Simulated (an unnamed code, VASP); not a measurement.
## H2O in VASP and in the unnamed code

The input INCAR:

```
SYSTEM = H2O
PREC = Accurate
ENCUT = 520
EDIFF = 1E-6
ISMEAR = 0
SIGMA = 0.1
LREAL = .False.
LASPH = .True.
NELM = 120
ALGO = Normal
ISIF = 2
LWAVE = .False.
LCHARG = .False.
LDIPOL = .True.
IDIPOL = 3
DIPOL = 0.5 0.5 0.616
GGA = PE
IVDW = 12
NBANDS = 11
GGA_COMPAT = .False.
NELMDL = -8
```

The input KPOINTS:

```
Automatic mesh
0
Gamma
  3 3 1
  0 0 0
```

File POSCAR:

```
H2O
1.0
    6.5334730407      0.0000000000      0.0000000000
    0.0000000000      6.5334730407      0.0000000000
    0.0000000000      0.0000000000     24.2537047805
O H
1 2
Direct
   -0.1317946514      0.4321190642      0.6176487301
   -0.2207422146      0.5482023277      0.6273433908
   -0.2267656317      0.3236834685      0.6028991260
```

Input for the unnamed code:

```yaml
crystal:
  lattice:
    - [6.5334730407, 0.0, 0.0]
    - [0.0, 6.5334730407, 0.0]
    - [0.0, 0.0, 24.2537047805]
  atoms:
    - { symbol: O, position: [-0.1317946514, 0.4321190642, 0.6176487301] }
    - { symbol: H, position: [-0.2207422146, 0.5482023277, 0.6273433908] }
    - { symbol: H, position: [-0.2267656317, 0.3236834685, 0.602899126] }
basis:
  ecutwfc: 420
kpoints:
  mp_grid: { grid: [3, 3, 1] }
hamiltonian:
  xc: pbe
  dispersion: d3bj
scf:
  occupations: { method: gaussian, width: 0.1 }
output:
  forces: true
  eigenvalues: true
  write_density: true
  volumetric_format: npy
efield:
  axis: 3
  dipole_correction: true
  ramp_width: 0.04
```

Alike in both runs: task single point; functional PBE; dispersion D3(BJ); k mesh 3 × 3 × 1; occupations gaussian, width 0.1 eV; no spin polarisation.

```csv
,VASP,unnamed code
version,VASP 6.6.1,unnamed code
potentials or method,"VASP PAW PBE potentials, release 64 (O, H)","scalar-relativistic, plane waves, PAW"
plane-wave cutoff (eV),520,420
valence electrons in the cell,8,8
```

```csv
,VASP,unnamed code,unnamed code less VASP
gap on the k mesh at the Fermi level (eV),5.70,5.71,+0.011
least direct gap on the mesh (eV),5.70,5.71,+0.011
rms of the force components (eV/Å),0.716,0.757,+0.0407
```

Atom by atom the forces differ by 0.052 eV/Å (rms over components).

Run times:

|  | VASP | unnamed code |
| --- | --- | --- |
| wall time | not given | 2.2 s |
| run on | 1 core | 4 threads |
| processor | Intel Xeon (Emerald Rapids) | Arm Neoverse V1 |
| launch command | `mpirun -np 1 vasp_std > vasp.out` | `dft run input.yaml --threads 4 --pin off --max-ram 10240MiB --backend cpu --events-out ev --progress --plain --runs-dir out` |

Each time is that of a single run on a host shared with other jobs, which can slow it. A time includes anything else that the run computed. The unnamed code was a development build. These times show the scale of the cost.
